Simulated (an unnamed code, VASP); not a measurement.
# Sn: VASP beside the unnamed code

The input INCAR:

```
SYSTEM = Sn
ALGO = Normal
EDIFF = 1E-7
ENCUT = 520
GGA = RE
ISIF = 2
ISMEAR = -1
LASPH = .True.
LCHARG = .True.
LELF = .True.
LREAL = .False.
LVHAR = .True.
LWAVE = .False.
NBANDS = 21
NELM = 80
PREC = Accurate
SIGMA = 0.1
```

KPOINTS

```
k-points
0
Gamma
  18 18 12
  0 0 0
```

POSCAR

```
Sn
1.0
   -2.9572392902      2.9594301455      1.5936188425
    2.9594301455     -2.9572392902      1.5936188425
    2.9574487576      2.9574487576     -1.5896028850
Sn
2
Direct
    0.0000421255      0.9999578745      1.0000000000
    0.7499578745      0.2500421255      0.5000000000
```

Input for the unnamed code:

```yaml
crystal:
  lattice:
    - [-2.957239291, 2.959430143, 1.5936188423]
    - [2.959430143, -2.957239291, 1.5936188423]
    - [2.9574487587, 2.9574487587, -1.5896028909]
  atoms:
    - { symbol: Sn, position: [4.21259e-05, 0.9999578741, 0.0] }
    - { symbol: Sn, position: [0.7499578741, 0.2500421259, 0.5] }
hamiltonian:
  xc: revpbe
  pseudopotentials:
    kind: paw
    paw:
      Sn: "pseudopotentials/Sn.paw"
basis:
  ecutwfc: 420
  fft_grid_basis: typed
kpoints:
  mp_grid: { grid: [18, 18, 12], shift: [0, 0, 0] }
magnetization:
  spin_polarized: false
scf:
  occupations: { method: fermi_dirac, width: 0.1 }
output:
  stress: true
```

Alike in both runs: task single point; functional revPBE; k mesh 18 × 18 × 12; occupations fermi-dirac, width 0.1 eV; no spin polarisation.

|  | VASP | unnamed code |
| --- | --- | --- |
| version | VASP 6.6.1 | unnamed code |
| potentials or method | VASP PAW PBE potentials, release 64 (Sn_d) | plane waves (420 eV) with PAW, scalar-relativistic |
| plane-wave cutoff (eV) | 520 | 420 |
| valence electrons in the cell | 28 | 28 |

```csv
,VASP,unnamed code,unnamed code less VASP
pressure (GPa),1.9,2.0,+0.04
"traceless stress, the component that is largest in VASP (GPa)",0.25,0.26,+0.006
```

VASP's potentials were made for PBE, not for revPBE. With one functional, cell and mesh, what is left measures potentials, basis and numerics.
